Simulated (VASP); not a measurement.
# WS2 in VASP: further runs

The runs below take WS2 through single point, relaxation of cell and atoms, with PBEsol, PBE+D4, B3LYP.

All numbers are computed with VASP 6.6.1; they aren't measurements. Logs are shortened: lines on timing, memory, paths and dates and some standing lists are left out, and cuts for length are marked.

### Step 1. The cell of the first run

The cell holds a slab with vacuum, 3 atoms: a = 3.184 Å, b = 3.184 Å, c = 16.951 Å, α = 90.00°, β = 90.00°, γ = 120.00°.

### Step 2. Single point, PBEsol

File INCAR:

```
PREC = Accurate ; ENCUT = 520
EDIFF = 1E-6 ; ISMEAR = -1
SIGMA = 0.03 ; LREAL = False
LASPH = True ; NELM = 100
ALGO = Normal ; ISIF = 2
LWAVE = False ; LCHARG = False
GGA = PS ; NBANDS = 20
```

File KPOINTS:

```
regular mesh
0
Gamma
  6 6 2
```

File POSCAR:

```
WS2
1.0
    3.1835163552      0.0000000000      0.0000000000
   -1.5917581776      2.7570060369      0.0000000000
    0.0000000000      0.0000000000     16.9505778900
W S
1 2
Direct
    0.0000000000      0.0000000000      0.0000000000
    0.3333333333      0.6666666667      0.0920005100
    0.3333333333      0.6666666667      0.9079994900
```

Potentials or basis: VASP PAW PBE potentials, release 64 (W_sv, S).

On the command line:

```console
> cat potpaw_PBE.64/W_sv/POTCAR potpaw_PBE.64/S/POTCAR > POTCAR
> mpirun -np 1 vasp_std > vasp.out
```

OUTCAR:

```text
PREC = Accurate
   ENCUT = 520
   EDIFF = 1E-6
   ISMEAR = -1
   LREAL = False
   LASPH = True
   NELM = 100
   ISIF = 2
   GGA = PS

 ion  position               nearest neighbor table
   1  0.000  0.000  0.000-   2 2.41   3 2.41   2 2.41   3 2.41   2 2.41   3 2.41
   2  0.333  0.667  0.092-   1 2.41   1 2.41   1 2.41
   3  0.333  0.667  0.908-   1 2.41   1 2.41   1 2.41

  LATTYP: Found a hexagonal cell.
 ALAT       =     3.1835163552
 C/A-ratio  =     5.3244827413

  Lattice vectors:

 A1 = (   3.1835163552,   0.0000000000,   0.0000000000)
 A2 = (  -1.5917581776,   2.7570060369,   0.0000000000)
 A3 = (   0.0000000000,   0.0000000000,  16.9505778900)

Analysis of symmetry for initial positions (statically):
=====================================================================
 Subroutine PRICEL returns:
 Original cell was already a primitive cell.

 Routine SETGRP: Setting up the symmetry group for a
 hexagonal supercell.

 Subroutine GETGRP returns: Found 12 space group operations
 (whereof 12 operations were pure point group operations)
 out of a pool of 24 trial point group operations.

The static configuration has the point symmetry D_3h.

Analysis of symmetry for dynamics (positions and initial velocities):
=====================================================================
 Subroutine PRICEL returns:
 Original cell was already a primitive cell.

 Routine SETGRP: Setting up the symmetry group for a
 hexagonal supercell.

 Subroutine GETGRP returns: Found 12 space group operations
 (whereof 12 operations were pure point group operations)
 out of a pool of 24 trial point group operations.

The dynamic configuration has the point symmetry D_3h.

 Subroutine INISYM returns: Found 12 space group operations
 (whereof 12 operations are pure point group operations),
 and found     1 'primitive' translations

----------------------------------------------------------------------------------------

                                     Primitive cell

  volume of cell :     148.7748

  direct lattice vectors                    reciprocal lattice vectors
     3.183516355  0.000000000  0.000000000     0.314118066  0.181356150  0.000000000
    -1.591758178  2.757006037  0.000000000     0.000000000  0.362712300  0.000000000
     0.000000000  0.000000000 16.950577890     0.000000000  0.000000000  0.058995039

  length of vectors
     3.183516355  3.183516355 16.950577890     0.362712300  0.362712300  0.058995039

  position of ions in fractional coordinates (direct lattice)
     0.000000000  0.000000000  0.000000000
     0.333333333  0.666666667  0.092000510
     0.333333333  0.666666667  0.907999490

  ion indices of the primitive-cell ions
   primitive index   ion index
                 1           1
                 2           2
                 3           3

----------------------------------------------------------------------------------------

 KPOINTS: regular mesh

Automatic generation of k-mesh.
 Grid dimensions read from file:
 generate k-points for:    6    6    2

 Generating k-lattice:

  Cartesian coordinates                     Fractional coordinates (reciprocal lattice)
     0.052353011  0.030226025  0.000000000     0.166666667 -0.000000000  0.000000000
     0.000000000  0.060452050  0.000000000     0.000000000  0.166666667  0.000000000
     0.000000000  0.000000000  0.029497519     0.000000000  0.000000000  0.500000000

  Length of vectors
     0.060452050  0.060452050  0.029497519

  Shift w.r.t. Gamma in fractional coordinates (k-lattice)
     0.000000000  0.000000000  0.000000000

 Subroutine IBZKPT returns following result:
 ===========================================

 Found     14 irreducible k-points:

 Following reciprocal coordinates:
            Coordinates               Weight
  0.000000  0.000000  0.000000      1.000000
  0.166667  0.000000  0.000000      6.000000
  0.333333 -0.000000  0.000000      6.000000
  0.500000  0.000000  0.000000      3.000000
  0.166667  0.166667  0.000000      6.000000
  0.333333  0.166667  0.000000     12.000000
  0.333333  0.333333  0.000000      2.000000
  0.000000  0.000000  0.500000      1.000000
  0.166667  0.000000  0.500000      6.000000
  0.333333 -0.000000  0.500000      6.000000
  0.500000  0.000000  0.500000      3.000000
  0.166667  0.166667  0.500000      6.000000
  0.333333  0.166667  0.500000     12.000000
  0.333333  0.333333  0.500000      2.000000
   k-points           NKPTS =     14   k-points in BZ     NKDIM =     14   number of bands    NBANDS=     20
   number of dos      NEDOS =    301   number of ions     NIONS =      3
   total plane-waves  NPLWV =  72576
   dimension x,y,z NGX =    24 NGY =   24 NGZ =  126
   dimension x,y,z NGXF=    48 NGYF=   48 NGZF=  252
   ions per type =               1   2
   NGX,Y,Z   is equivalent  to a cutoff of  12.53, 12.53, 12.36 a.u.
   NGXF,Y,Z  is equivalent  to a cutoff of  25.07, 25.07, 24.72 a.u.
 SYSTEM =  unknown system
   PREC   = accura    normal or accurate (medium, high low for compatibility)
   ISTART =      0    job   : 0-new  1-cont  2-samecut
   ICHARG =      2    charge: 1-file 2-atom 10-const
   ISPIN  =      1    spin polarized calculation?
   LNONCOLLINEAR =      F non collinear calculations
   LSORBIT =      F    spin-orbit coupling
   LASPH  =      T    aspherical Exc in radial PAW
   ENCUT  =  520.0 eV  38.22 Ry    6.18 a.u.   5.92  5.92 31.52*2*pi/ulx,y,z
   NELM   =    100;   NELMIN=  2; NELMDL= -5     # of ELM steps
   EDIFF  = 0.1E-05   stopping-criterion for ELM
   LREAL  =      F    real-space projection
[... 7 lines left out ...]
   TEBEG  =    0.0;   TEEND  =   0.0 temperature during run
   PSTRESS=    0.0 pullay stress
   NELECT =      26.0000    total number of electrons
   NUPDOWN=      -1.0000    fix difference up-down
   EMIN   =  10.00;   EMAX   =-10.00  energy-range for DOS
   EFERMI =   0.00;   METHOD = LEGACY
   ISMEAR =    -1;   SIGMA  =   0.03  broadening in eV -4-tet -1-fermi 0-gaus
   EFERMI_NEDOS =   21; number of points for ismear=-14 and -15
   IALGO  =     38    algorithm
   IMIX   =      4    mixing-type and parameters
     AMIX     =   0.40;   BMIX     =  1.00
     AMIX_MAG =   1.60;   BMIX_MAG =  1.00
  volume/ion in A,a.u.               =      49.59       334.66
  Fermi-wavevector in a.u.,A,eV,Ry     =   0.915285  1.729637 11.398226  0.837746
  Thomas-Fermi vector in A             =   2.040009
   LORBIT       =      0    0 simple, 1 ext, 2 COOP (PROOUT), +10 PAW based schemes
   GGA     = PS    functional components
   LHFCALC =     F    Hartree Fock is set to
   AEXX    =    0.0000 exact exchange contribution
   IVDW    =     0    specifies the selected vdW correction
   LEPSILON=     F    determine dielectric tensor
   LRPA    =     F    only Hartree local field effects (RPA)
 non-spin polarized calculation
  energy-cutoff  :      520.00
  volume of cell :      148.77
 maximum number of plane-waves:      4024
 NGX is ok and might be reduce to    24
   NGX = 11   NGY = 11   NGZ = 63

 number of electron      25.9999999 magnetization

 Free energy of the ion-electron system (eV)
  ---------------------------------------------------
  ext. energy  EPLUGINS =         0.00000000
  ---------------------------------------------------
  free energy    TOTEN  =       -25.23255838 eV

  energy without entropy =      -25.23255838  energy(sigma->0) =      -25.23255838

 E-fermi :  -0.5478     XC(G=0):  -4.5495

 val. band max:       -1.2783577642   @ k =   0.3333   0.3333   0.5000
 cond. band min:       0.5073526734   @ k =   0.3333   0.3333   0.0000
 fundamental gap:      1.7857104375
 Fermi energy:        -0.5478115434

 k-point     1 :       0.0000    0.0000    0.0000
  band No.  band energies     occupation
      1     -75.2300      2.00000
      2     -39.4788      2.00000
      3     -39.3219      2.00000
      4     -39.3219      2.00000
      5     -16.0307      2.00000
      6     -14.3470      2.00000
[... 12 lines left out ...]
     19       4.3076      0.00000
     20       4.3253      0.00000

 k-point     2 :       0.1667    0.0000    0.0000
  band No.  band energies     occupation
      1     -75.2258      2.00000
      2     -39.4633      2.00000
      3     -39.4073      2.00000
      4     -39.3418      2.00000
      5     -15.5861      2.00000
      6     -14.1875      2.00000
[... 12 lines left out ...]
     19       4.8545      0.00000
     20       5.5545      0.00000

 k-point     3 :       0.3333   -0.0000    0.0000
  band No.  band energies     occupation
      1     -75.2175      2.00000
      2     -39.5743      2.00000
      3     -39.4324      2.00000
      4     -39.3814      2.00000
      5     -14.5439      2.00000
      6     -13.8238      2.00000
[... 12 lines left out ...]
     19       6.0490      0.00000
     20       6.0630      0.00000

 k-point     4 :       0.5000    0.0000    0.0000
  band No.  band energies     occupation
      1     -75.2133      2.00000
      2     -39.6561      2.00000
      3     -39.4168      2.00000
      4     -39.4010      2.00000
      5     -13.8872      2.00000
      6     -13.6110      2.00000
[... 12 lines left out ...]
     19       6.3722      0.00000
     20       6.6603      0.00000

 k-point     5 :       0.1667    0.1667    0.0000
  band No.  band energies     occupation
      1     -75.2196      2.00000
      2     -39.5173      2.00000
      3     -39.4401      2.00000
      4     -39.3876      2.00000
      5     -14.8327      2.00000
      6     -13.9177      2.00000
[... 12 lines left out ...]
     19       5.8260      0.00000
     20       6.6875      0.00000
[... 123 lines left out ...]
      6     -13.6110      2.00000
[... 12 lines left out ...]
     19       6.3720      0.00000
     20       6.6613      0.00000

 k-point    12 :       0.1667    0.1667    0.5000
  band No.  band energies     occupation
      1     -75.2196      2.00000
      2     -39.5173      2.00000
      3     -39.4401      2.00000
      4     -39.3876      2.00000
      5     -14.8327      2.00000
      6     -13.9177      2.00000
[... 12 lines left out ...]
     19       5.7018      0.00000
     20       6.9374      0.00000

 k-point    13 :       0.3333    0.1667    0.5000
  band No.  band energies     occupation
      1     -75.2133      2.00000
      2     -39.6144      2.00000
      3     -39.4442      2.00000
      4     -39.4168      2.00000
      5     -13.9105      2.00000
      6     -13.5915      2.00000
[... 12 lines left out ...]
     19       7.0088      0.00000
     20       7.2206      0.00000

 k-point    14 :       0.3333    0.3333    0.5000
  band No.  band energies     occupation
      1     -75.2112      2.00000
      2     -39.5725      2.00000
      3     -39.5384      2.00000
      4     -39.4091      2.00000
      5     -13.5670      2.00000
      6     -13.4448      2.00000
[... 12 lines left out ...]
     19       5.8031      0.00000
     20       8.0772      0.00000

------------------------ aborting loop because EDIFF is reached ----------------------------------------

  FORCE on cell =-STRESS in cart. coord.  units (eV):
  Direction    XX          YY          ZZ          XY          YZ          ZX
  --------------------------------------------------------------------------------------
  -------------------------------------------------------------------------------------
  Total       -1.2689366     -1.2689366     -0.3368572     -0.0000000      0.0000000      0.0000000
  in kB      -13.6653641    -13.6653641     -3.6276644     -0.0000000      0.0000000      0.0000000
  external PRESSURE =     -10.3194642 kB  Pullay stress =       0.0000000 kB

 VOLUME and BASIS-vectors are now :
 -----------------------------------------------------------------------------
  energy-cutoff  :      520.00
  volume of cell :      148.77
      direct lattice vectors                 reciprocal lattice vectors
     3.183516355  0.000000000  0.000000000     0.314118066  0.181356150  0.000000000
    -1.591758178  2.757006037  0.000000000     0.000000000  0.362712300  0.000000000
     0.000000000  0.000000000 16.950577890     0.000000000  0.000000000  0.058995039

 POSITION                                       TOTAL-FORCE (eV/Angst)
 -----------------------------------------------------------------------------------
      0.00000      0.00000      0.00000        -0.000000      0.000000      0.000000
     -0.00000      1.83800      1.55946         0.000000     -0.000000     -0.098919
     -0.00000      1.83800     15.39112         0.000000     -0.000000      0.098919
 -----------------------------------------------------------------------------------
    total drift:                                0.000000     -0.000000     -0.000000

  FREE ENERGIE OF THE ION-ELECTRON SYSTEM (eV)
  ---------------------------------------------------
  free  energy   TOTEN  =       -25.2325583840 eV

  energy  without entropy=      -25.2325583840  energy(sigma->0) =      -25.23255838
```

Run time: 35 s. Hardware: 1 thread of Intel Xeon 6975P-C (Granite Rapids), shared host; peak memory 0.24 GiB.

Results:

```
Free energy            : -25.2326 eV
Largest force          : 0.099 eV/Å
Band gap on the k mesh : 1.79 eV
```

Forces in eV/Å, atoms in the order of the input:
```
W    0.000  0.000  0.000
S    0.000  0.000 -0.099
S    0.000  0.000  0.099
```

Levels at points of the mesh, in eV from the valence-band top:
| k point | band 11 | band 12 | band 13 | band 14 | band 15 | band 16 |
| --- | --- | --- | --- | --- | --- | --- |
| (0.00, 0.00, 0.00) | -1.64 | -1.64 | 0.00 | 2.90 | 2.90 | 3.10 |
| (0.50, 0.00, 0.00) | -2.09 | -1.27 | -0.92 | 2.85 | 3.31 | 4.06 |
| (0.00, 0.00, 0.50) | -1.64 | -1.64 | 0.00 | 2.90 | 2.90 | 3.10 |
| (0.50, 0.00, 0.50) | -2.09 | -1.27 | -0.92 | 2.85 | 3.31 | 4.06 |

Caveat: there is no dipole correction, which matters where the two faces differ; the PAW data sets were made with another functional, which shifts forces and pressure a little; spin-orbit coupling is left out, which moves the levels of the heavy elements.

### Step 3. Relaxation of cell and atoms, PBE+D4

File INCAR:

```
SYSTEM = WS2
  ALGO = Normal
  EDIFF = 1E-6
  EDIFFG = -0.01
  ENCUT = 600
  GGA = PE
  IBRION = 2
  ISIF = 3
  ISMEAR = -1
  IVDW = 13
  LASPH = .TRUE.
  LCHARG = .FALSE.
  LREAL = .FALSE.
  LWAVE = .FALSE.
  NELM = 60
  NSW = 60
  PREC = Accurate
  SIGMA = 0.05
```

File KPOINTS:

```
k-points
0
G
  10 10 2
  0 0 0
```

POSCAR is that of step 2.

Potentials or basis: VASP PAW PBE potentials, release 64 (W_sv, S).

On the command line:

```console
> cat potpaw_PBE.64/W_sv/POTCAR potpaw_PBE.64/S/POTCAR > POTCAR
> mpirun -np 1 vasp_std > vasp.out
```

Run time: 8.3 min. Hardware: 1 thread of Intel Xeon 8259CL, shared host; peak memory 0.38 GiB.

It converged, with:

```
Free energy                           : -24.7025 eV
Relaxed cell                          : a = 3.158 Å, b = 3.158 Å, c = 17.058 Å, α = 90.00°, β = 90.00°, γ = 120.00°
Space group after relaxing (to 0.1 Å) : P-6m2 (No. 187)
Energy gained by relaxing             : 2.5 meV/atom
Ionic steps                           : 5
Band gap on the k mesh                : 2.23 eV (least direct gap 2.27 eV)
Dispersion energy per atom            : -0.345 eV
```

The path:
```
step  energy change (eV)  largest force (eV/Å)  pressure (GPa)  volume (Å³)
   1              0.0000                0.1325           -0.31       148.77
   2             -0.0069                0.0280            0.22       146.70
   3             -0.0073                0.0470            0.12       147.09
   4             -0.0069                0.1061           -0.23       147.72
   5             -0.0075                0.0011            0.01       147.29
```

Final structure:
```xyz
3
Lattice="3.1576 0.0000 0.0000 -1.5788 2.7346 0.0000 0.0000 0.0000 17.0577" Properties=species:S:1:pos:R:3 pbc="T T T"
W     0.0000    0.0000    0.0000
S     0.0000    1.8230    1.5754
S     0.0000    1.8230   15.4824
```

Levels at points of the mesh, in eV from the valence-band top:
```
           k point  band 10  band 11  band 12  band 13  band 14  band 15  band 16  band 17
(0.00, 0.00, 0.00)    -2.07    -1.42    -1.42     0.00     3.08     3.08     3.22     3.22
(0.50, 0.00, 0.00)    -3.26    -2.08    -1.08    -0.82     3.10     3.52     4.21     4.90
(0.00, 0.00, 0.50)    -2.07    -1.42    -1.42     0.00     3.08     3.08     3.22     3.22
(0.50, 0.00, 0.50)    -3.26    -2.08    -1.08    -0.82     3.10     3.52     4.21     4.90
```

Caveat: there is no dipole correction, which matters where the two faces differ; spin-orbit coupling is left out, which moves the levels of the heavy elements.

### Step 4. Single point, B3LYP

POSCAR is that of step 3.

File INCAR.step1:

```
SYSTEM = WS2
PREC     = Accurate       ! precision mode
ENCUT    = 520            ! plane-wave cutoff, eV
EDIFF    = 1E-5           ! SCF threshold, eV
ISMEAR   = -1             ! smearing method
SIGMA    = 0.05           ! smearing width, eV
LREAL    = .FALSE.        ! projectors in reciprocal space
LASPH    = .TRUE.         ! aspherical terms in the spheres
NELM     = 80             ! most SCF steps
ALGO     = Normal         ! electronic algorithm
ISIF     = 2              ! what is computed and relaxed
LWAVE    = .TRUE.         ! write WAVECAR
LCHARG   = .FALSE.        ! write CHGCAR
NBANDS   = 20             ! bands
GGA      = PE             ! functional
```

File INCAR.step2:

```
SYSTEM = WS2
PREC     = Accurate       ! precision mode
ENCUT    = 520            ! plane-wave cutoff, eV
EDIFF    = 1E-6           ! SCF threshold, eV
ISMEAR   = -1             ! smearing method
SIGMA    = 0.05           ! smearing width, eV
LREAL    = .FALSE.        ! projectors in reciprocal space
LASPH    = .TRUE.         ! aspherical terms in the spheres
NELM     = 80             ! most SCF steps
ALGO     = Normal         ! electronic algorithm
ISIF     = 2              ! what is computed and relaxed
LWAVE    = .FALSE.        ! write WAVECAR
LCHARG   = .FALSE.        ! write CHGCAR
GGA      = B3             ! functional
LHFCALC  = .TRUE.         ! exact exchange
AEXX     = 0.2            ! exact-exchange fraction
AGGAX    = 0.72         
AGGAC    = 0.81         
ALDAC    = 0.19         
PRECFOCK = Normal       
NBANDS   = 20             ! bands
ISTART   = 1
```

File KPOINTS:

```
Automatic mesh
0
G
  5 5 1
  0 0 0
```

On the command line:

```console
> cat potpaw_PBE.64/W_sv/POTCAR potpaw_PBE.64/S/POTCAR > POTCAR
> cp INCAR.step1 INCAR
> mpirun -np 1 vasp_std > vasp.out
> cp INCAR.step2 INCAR
> mpirun -np 1 vasp_std > vasp.out
```

Run time: 18 min. Hardware: 1 thread of Intel Xeon Platinum 8375C at 2.90GHz (Ice Lake), shared host; peak memory 0.25 GiB.

Results (log left out):

| Item | Value |
| --- | --- |
| Free energy | -26.6746 eV |
| Largest force | 0.255 eV/Å |
| Band gap on the k mesh | 3.25 eV (least direct gap 3.74 eV) |

Forces in eV/Å, atoms in the order of the input:
```
W    0.000  0.000  0.000
S    0.000  0.000  0.255
S    0.000  0.000 -0.255
```

Levels at points of the mesh, in eV from the valence-band top:
```csv
k point,band 11,band 12,band 13,band 14,band 15,band 16
"(0.00, 0.00, 0.00)",-1.84,-1.84,0.00,4.10,4.10,4.22
```

Caveat: the k points lie up to 0.46 Å⁻¹ apart; there is no dipole correction, which matters where the two faces differ; the PAW data sets were made with another functional, which shifts forces and pressure a little; spin-orbit coupling is left out, which moves the levels of the heavy elements.

### Step 5. Summary

| task | level | cell | k mesh | cutoff (eV) | smearing | grid for exact exchange (PRECFOCK) | share of exact exchange | gap on the mesh (eV) | largest force (eV/Å) |
| --- | --- | --- | --- | --- | --- | --- | --- | --- | --- |
| single point | PBEsol | as given | 6 × 6 × 2 | 520 | fermi-dirac 0.03 eV | - | - | 1.79 | 0.10 |
| relaxation of cell and atoms | PBE+D4 | relaxed | 10 × 10 × 2 | 600 | fermi-dirac 0.05 eV | - | - | 2.23 | - |
| single point | B3LYP | as given | 5 × 5 × 1 | 520 | fermi-dirac 0.05 eV | Normal | 0.2 | 3.25 | 0.26 |

Alike in all rows: potentials or basis VASP PAW PBE potentials, release 64 (W_sv, S); no spin polarisation.

Caveats: some runs use coarse meshes; there is no dipole correction, which matters where the two faces differ; spin-orbit coupling is left out, which moves the levels of the heavy elements; the PAW data sets were made with another functional, which shifts forces and pressure a little (at least some runs).

Absolute energies hang on the potentials; compare differences alone.
